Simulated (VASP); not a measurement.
# GaF in VASP: a series of runs

GaF is run at these levels: PBE; tasks: single point.

All numbers are computed with VASP 6.6.1; they aren't measurements. Logs are shortened: lines on timing, memory, paths and dates and some standing lists are left out, and cuts for length are marked.

## 1. The cell of the first run

Symmetry: F-43m, No. 216, cubic system. The conventional cell has a = 5.188 Å, b = 5.188 Å, c = 5.188 Å, α = 90.00°, β = 90.00°, γ = 90.00°. Within 3.0 Å of Ga (site symmetry -43m) lie 4 F at 2.25 Å. F (site symmetry -43m) has 4 Ga at 2.25 Å within 3.0 Å.

## 2. Single point, PBE (17.46 Å³/atom)

INCAR reads:

```
  PREC = Accurate
  ENCUT = 600
  EDIFF = 1E-6
  ISMEAR = -1
  SIGMA = 0.05
  LREAL = False
  LASPH = True
  NELM = 120
  ALGO = Normal
  ISIF = 2
  LWAVE = False
  LCHARG = True
  GGA = PE
  LELF = True
  LVHAR = True
  NBANDS = 17
  GGA_COMPAT = False
```

KPOINTS reads:

```
regular mesh
0
Gamma
  9 9 9
```

POSCAR reads:

```
GaF
1.0
    0.0000000000      2.5940267395      2.5940267395
    2.5940267395      0.0000000000      2.5940267395
    2.5940267395      2.5940267395      0.0000000000
Ga F
1 1
Direct
    0.2500000000      0.2500000000      0.2500000000
    0.0000000000      0.0000000000      0.0000000000
```

Potentials or basis: VASP PAW PBE potentials, release 64 (Ga_d, F).

On the command line:

```bash
$ cat potpaw_PBE.64/Ga_d/POTCAR potpaw_PBE.64/F/POTCAR > POTCAR
$ mpirun -np 1 vasp_std > vasp.out
```

OUTCAR:

```text
PREC = Accurate
   ENCUT = 600
   EDIFF = 1E-6
   ISMEAR = -1
   LREAL = False
   LASPH = True
   NELM = 120
   ISIF = 2
   GGA = PE

 ion  position               nearest neighbor table
   1  0.250  0.250  0.250-   2 2.25   2 2.25   2 2.25   2 2.25
   2  0.000  0.000  0.000-   1 2.25   1 2.25   1 2.25   1 2.25

  LATTYP: Found a face centered cubic cell.
 ALAT       =     5.1880534790

  Lattice vectors:

 A1 = (   0.0000000000,   2.5940267395,   2.5940267395)
 A2 = (   2.5940267395,   0.0000000000,   2.5940267395)
 A3 = (   2.5940267395,   2.5940267395,   0.0000000000)

Analysis of symmetry for initial positions (statically):
=====================================================================
 Subroutine PRICEL returns:
 Original cell was already a primitive cell.

 Routine SETGRP: Setting up the symmetry group for a
 face centered cubic supercell.

 Subroutine GETGRP returns: Found 24 space group operations
 (whereof 24 operations were pure point group operations)
 out of a pool of 48 trial point group operations.

The static configuration has the point symmetry T_d .

Analysis of symmetry for dynamics (positions and initial velocities):
=====================================================================
 Subroutine PRICEL returns:
 Original cell was already a primitive cell.

 Routine SETGRP: Setting up the symmetry group for a
 face centered cubic supercell.

 Subroutine GETGRP returns: Found 24 space group operations
 (whereof 24 operations were pure point group operations)
 out of a pool of 48 trial point group operations.

The dynamic configuration has the point symmetry T_d .

 Subroutine INISYM returns: Found 24 space group operations
 (whereof 24 operations are pure point group operations),
 and found     1 'primitive' translations

----------------------------------------------------------------------------------------

                                     Primitive cell

  volume of cell :      34.9103

  direct lattice vectors                    reciprocal lattice vectors
     0.000000000  2.594026739  2.594026739    -0.192750519  0.192750519  0.192750519
     2.594026739  0.000000000  2.594026739     0.192750519 -0.192750519  0.192750519
     2.594026739  2.594026739  0.000000000     0.192750519  0.192750519 -0.192750519

  length of vectors
     3.668507796  3.668507796  3.668507796     0.333853692  0.333853692  0.333853692

  position of ions in fractional coordinates (direct lattice)
[... 77 lines left out ...]
   ENCUT  =  600.0 eV  44.10 Ry    6.64 a.u.   7.33  7.33  7.33*2*pi/ulx,y,z
   NELM   =    120;   NELMIN=  2; NELMDL= -5     # of ELM steps
   EDIFF  = 0.1E-05   stopping-criterion for ELM
   LREAL  =      F    real-space projection
   EDIFFG = 0.1E-04   stopping-criterion for IOM
   NSW    =      0    number of steps for IOM
   IBRION =     -1    ionic relax: 0-MD 1-quasi-New 2-CG
   NFREE  =      0    steps in history (QN), initial steepest desc. (CG)
   ISIF   =      2    stress and relaxation
   ISYM   =      2    0-nonsym 1-usesym 2-fastsym
   POTIM  = 0.5000    time-step for ionic-motion
   TEBEG  =    0.0;   TEEND  =   0.0 temperature during run
   PSTRESS=    0.0 pullay stress
   NELECT =      20.0000    total number of electrons
   NUPDOWN=      -1.0000    fix difference up-down
   EMIN   =  10.00;   EMAX   =-10.00  energy-range for DOS
   EFERMI =   0.00;   METHOD = LEGACY
   ISMEAR =    -1;   SIGMA  =   0.05  broadening in eV -4-tet -1-fermi 0-gaus
   EFERMI_NEDOS =   21; number of points for ismear=-14 and -15
   IALGO  =     38    algorithm
   IMIX   =      4    mixing-type and parameters
     AMIX     =   0.40;   BMIX     =  1.00
     AMIX_MAG =   1.60;   BMIX_MAG =  1.00
  volume/ion in A,a.u.               =      17.46       117.79
  Fermi-wavevector in a.u.,A,eV,Ry     =   1.359671  2.569405 25.153148  1.848704
  Thomas-Fermi vector in A             =   2.486399
   LORBIT       =      0    0 simple, 1 ext, 2 COOP (PROOUT), +10 PAW based schemes
   GGA     = PE    functional components
   LHFCALC =     F    Hartree Fock is set to
   AEXX    =    0.0000 exact exchange contribution
   IVDW    =     0    specifies the selected vdW correction
   LEPSILON=     F    determine dielectric tensor
   LRPA    =     F    only Hartree local field effects (RPA)
 non-spin polarized calculation
  energy-cutoff  :      600.00
  volume of cell :       34.91
 maximum number of plane-waves:      1211
 NGX is ok and might be reduce to    30
   NGX = 15   NGY = 15   NGZ = 15

 number of electron      19.9999996 magnetization

 Free energy of the ion-electron system (eV)
  ---------------------------------------------------
  ext. energy  EPLUGINS =         0.00000000
  ---------------------------------------------------
  free energy    TOTEN  =        -7.17549326 eV

  energy without entropy =       -7.17549244  energy(sigma->0) =       -7.17549285

 E-fermi :   3.4192     XC(G=0):  -9.3322

 val. band max:        2.8433066499   @ k =  -0.4444   0.4444   0.0000
 cond. band min:       3.9622439272   @ k =  -0.4444   0.4444   0.0000
 fundamental gap:      1.1189372773
 Fermi energy:         3.4191862037

 k-point     1 :       0.0000    0.0000    0.0000
  band No.  band energies     occupation
      1     -21.4121      2.00000
      2     -11.5395      2.00000
      3     -11.5395      2.00000
      4     -11.5395      2.00000
      5     -11.4562      2.00000
      6     -11.4562      2.00000
[... 457 lines left out ...]
      4     -11.4555      2.00000
      5     -11.4349      2.00000
      6     -11.4258      2.00000
[... 9 lines left out ...]
     16      22.2155      0.00000
     17      22.2234      0.00000

 [... further k-points ...]

------------------------ aborting loop because EDIFF is reached ----------------------------------------

  FORCE on cell =-STRESS in cart. coord.  units (eV):
  Direction    XX          YY          ZZ          XY          YZ          ZX
  --------------------------------------------------------------------------------------
  -------------------------------------------------------------------------------------
  Total        2.8224033      2.8224033      2.8224033      0.0000000      0.0000000     -0.0000000
  in kB      129.5317749    129.5317749    129.5317749      0.0000000      0.0000000     -0.0000000
  external PRESSURE =     129.5317749 kB  Pullay stress =       0.0000000 kB

 VOLUME and BASIS-vectors are now :
 -----------------------------------------------------------------------------
  energy-cutoff  :      600.00
  volume of cell :       34.91
      direct lattice vectors                 reciprocal lattice vectors
     0.000000000  2.594026739  2.594026739    -0.192750519  0.192750519  0.192750519
     2.594026739  0.000000000  2.594026739     0.192750519 -0.192750519  0.192750519
     2.594026739  2.594026739  0.000000000     0.192750519  0.192750519 -0.192750519

 POSITION                                       TOTAL-FORCE (eV/Angst)
 -----------------------------------------------------------------------------------
      1.29701      1.29701      1.29701         0.000000      0.000000      0.000000
      0.00000      0.00000      0.00000        -0.000000     -0.000000     -0.000000
 -----------------------------------------------------------------------------------
    total drift:                               -0.000000     -0.000000     -0.000000

  FREE ENERGIE OF THE ION-ELECTRON SYSTEM (eV)
  ---------------------------------------------------
  free  energy   TOTEN  =        -7.1754932606 eV

  energy  without entropy=       -7.1754924447  energy(sigma->0) =       -7.17549285
```

It took 29 s on 1 thread of Intel Xeon Platinum 8259CL at 2.50GHz (Skylake/Cascade Lake), shared host; peak memory 0.18 GiB.

What came out:

```yaml
Free_energy: -7.1755 eV
Pressure: 13.0 GPa
Band_gap_on_the_k_mesh: 1.12 eV
```

Levels at points of the mesh, in eV from the valence-band top:
| k point | band 8 | band 9 | band 10 | band 11 | band 12 | band 13 |
| --- | --- | --- | --- | --- | --- | --- |
| (0.00, 0.00, 0.00) | -5.40 | -5.40 | -5.26 | 6.68 | 6.68 | 6.68 |

Caveat: the cell stands under pressure; an odd mesh through Γ misses points on the zone boundary, where band edges can lie.

## 3. Single point, PBE (17.80 Å³/atom)

This run uses another cell than the first one, of 17.80 Å³/atom.

INCAR reads:

```
SYSTEM = GaF
PREC = Accurate
ENCUT = 600
EDIFF = 1E-6
ISMEAR = -1
SIGMA = 0.05
LREAL = .FALSE.
LASPH = .TRUE.
NELM = 120
ALGO = Normal
ISIF = 2
LWAVE = .FALSE.
LCHARG = .TRUE.
GGA = PE
LELF = .TRUE.
LVHAR = .TRUE.
NBANDS = 17
GGA_COMPAT = .FALSE.
```

KPOINTS reads:

```
Automatic mesh
0
G
  9 9 9
  0 0 0
```

POSCAR reads:

```
GaF
1.0
    0.0000000000      2.6108715410      2.6108715410
    2.6108715410      0.0000000000      2.6108715410
    2.6108715410      2.6108715410      0.0000000000
Ga F
1 1
Direct
    0.2500000000      0.2500000000      0.2500000000
    0.0000000000      0.0000000000      0.0000000000
```

Potentials or basis: VASP PAW PBE potentials, release 64 (Ga_d, F).

On the command line:

```bash
$ cat potpaw_PBE.64/Ga_d/POTCAR potpaw_PBE.64/F/POTCAR > POTCAR
$ mpirun -np 1 vasp_std > vasp.out
```

Wall time 26 s (1 thread of Intel Xeon Platinum 8259CL at 2.50GHz (Skylake/Cascade Lake), shared host); peak memory 0.18 GiB.

The run converged. Its results:

```yaml
Free_energy: -7.2289 eV
Pressure: 11.6 GPa
Band_gap_on_the_k_mesh: 1.23 eV
```

Levels at points of the mesh, in eV from the valence-band top:
| k point | band 7 | band 8 | band 9 | band 10 | band 11 | band 12 | band 13 | band 14 |
| --- | --- | --- | --- | --- | --- | --- | --- | --- |
| (0.00, 0.00, 0.00) | -5.23 | -5.23 | -5.23 | -5.15 | 6.68 | 6.68 | 6.68 | 11.07 |

Caveat: the cell stands under pressure; an odd mesh through Γ misses points on the zone boundary, where band edges can lie.

## 4. Single point, PBE (18.14 Å³/atom)

This run uses another cell than the first one, of 18.14 Å³/atom.

INCAR reads:

```
PREC = Accurate
ENCUT = 600
EDIFF = 1E-6
ISMEAR = -1
SIGMA = 0.05
LREAL = F
LASPH = T
NELM = 120
ALGO = Normal
ISIF = 2
LWAVE = F
LCHARG = F
GGA = PE
NBANDS = 17
GGA_COMPAT = F
```

KPOINTS reads:

```
regular mesh
0
Gamma
  9 9 9
```

POSCAR reads:

```
GaF
1.0
    0.0000000000      2.6275017444      2.6275017444
    2.6275017444      0.0000000000      2.6275017444
    2.6275017444      2.6275017444      0.0000000000
Ga F
1 1
Direct
    0.2500000000      0.2500000000      0.2500000000
    0.0000000000      0.0000000000      0.0000000000
```

Potentials or basis: VASP PAW PBE potentials, release 64 (Ga_d, F).

On the command line:

```bash
$ cat potpaw_PBE.64/Ga_d/POTCAR potpaw_PBE.64/F/POTCAR > POTCAR
$ mpirun -np 1 vasp_std > vasp.out
```

OUTCAR:

```text
PREC = Accurate
   ENCUT = 600
   EDIFF = 1E-6
   ISMEAR = -1
   LREAL = F
   LASPH = T
   NELM = 120
   ISIF = 2
   GGA = PE

 ion  position               nearest neighbor table
   1  0.250  0.250  0.250-   2 2.28   2 2.28   2 2.28   2 2.28
   2  0.000  0.000  0.000-   1 2.28   1 2.28   1 2.28   1 2.28

  LATTYP: Found a face centered cubic cell.
 ALAT       =     5.2550034888

  Lattice vectors:

 A1 = (   0.0000000000,   2.6275017444,   2.6275017444)
 A2 = (   2.6275017444,   0.0000000000,   2.6275017444)
 A3 = (   2.6275017444,   2.6275017444,   0.0000000000)

Analysis of symmetry for initial positions (statically):
=====================================================================
 Subroutine PRICEL returns:
 Original cell was already a primitive cell.

 Routine SETGRP: Setting up the symmetry group for a
 face centered cubic supercell.

 Subroutine GETGRP returns: Found 24 space group operations
 (whereof 24 operations were pure point group operations)
 out of a pool of 48 trial point group operations.

The static configuration has the point symmetry T_d .
[... 157 lines left out ...]
  free energy    TOTEN  =        -7.27658335 eV

  energy without entropy =       -7.27658323  energy(sigma->0) =       -7.27658329

 E-fermi :   3.0707     XC(G=0):  -9.1341

 val. band max:        2.3881128473   @ k =  -0.4444   0.4444   0.0000
 cond. band min:       3.7190445951   @ k =  -0.4444   0.4444   0.0000
 fundamental gap:      1.3309317478
 Fermi energy:         3.0706995033

 k-point     1 :       0.0000    0.0000    0.0000
  band No.  band energies     occupation
      1     -21.4792      2.00000
      2     -11.8197      2.00000
      3     -11.8197      2.00000
      4     -11.8197      2.00000
      5     -11.7494      2.00000
      6     -11.7494      2.00000
[... 457 lines left out ...]
      4     -11.7471      2.00000
      5     -11.7306      2.00000
      6     -11.7221      2.00000
[... 9 lines left out ...]
     16      21.5346      0.00000
     17      21.5557      0.00000

 [... further k-points ...]

------------------------ aborting loop because EDIFF is reached ----------------------------------------

  FORCE on cell =-STRESS in cart. coord.  units (eV):
  Direction    XX          YY          ZZ          XY          YZ          ZX
  --------------------------------------------------------------------------------------
  -------------------------------------------------------------------------------------
  Total        2.3290581      2.3290581      2.3290581      0.0000000      0.0000000      0.0000000
  in kB      102.8565288    102.8565288    102.8565288      0.0000000      0.0000000      0.0000000
  external PRESSURE =     102.8565288 kB  Pullay stress =       0.0000000 kB

 VOLUME and BASIS-vectors are now :
 -----------------------------------------------------------------------------
  energy-cutoff  :      600.00
  volume of cell :       36.28
      direct lattice vectors                 reciprocal lattice vectors
     0.000000000  2.627501744  2.627501744    -0.190294831  0.190294831  0.190294831
     2.627501744  0.000000000  2.627501744     0.190294831 -0.190294831  0.190294831
     2.627501744  2.627501744  0.000000000     0.190294831  0.190294831 -0.190294831

 POSITION                                       TOTAL-FORCE (eV/Angst)
 -----------------------------------------------------------------------------------
      1.31375      1.31375      1.31375         0.000000      0.000000      0.000000
      0.00000      0.00000      0.00000        -0.000000     -0.000000     -0.000000
 -----------------------------------------------------------------------------------
    total drift:                               -0.000000     -0.000000     -0.000000

  FREE ENERGIE OF THE ION-ELECTRON SYSTEM (eV)
  ---------------------------------------------------
  free  energy   TOTEN  =        -7.2765833546 eV

  energy  without entropy=       -7.2765832335  energy(sigma->0) =       -7.27658329
```

Wall time 26 s (1 thread of Intel Xeon Platinum 8259CL at 2.50GHz (Skylake/Cascade Lake), shared host); peak memory 0.18 GiB.

What came out:

```
Free energy            : -7.2766 eV
Pressure               : 10.3 GPa
Band gap on the k mesh : 1.33 eV
```

Caveat: the cell stands under pressure; an odd mesh through Γ misses points on the zone boundary, where band edges can lie.

(Continued in part 2 of 2.)
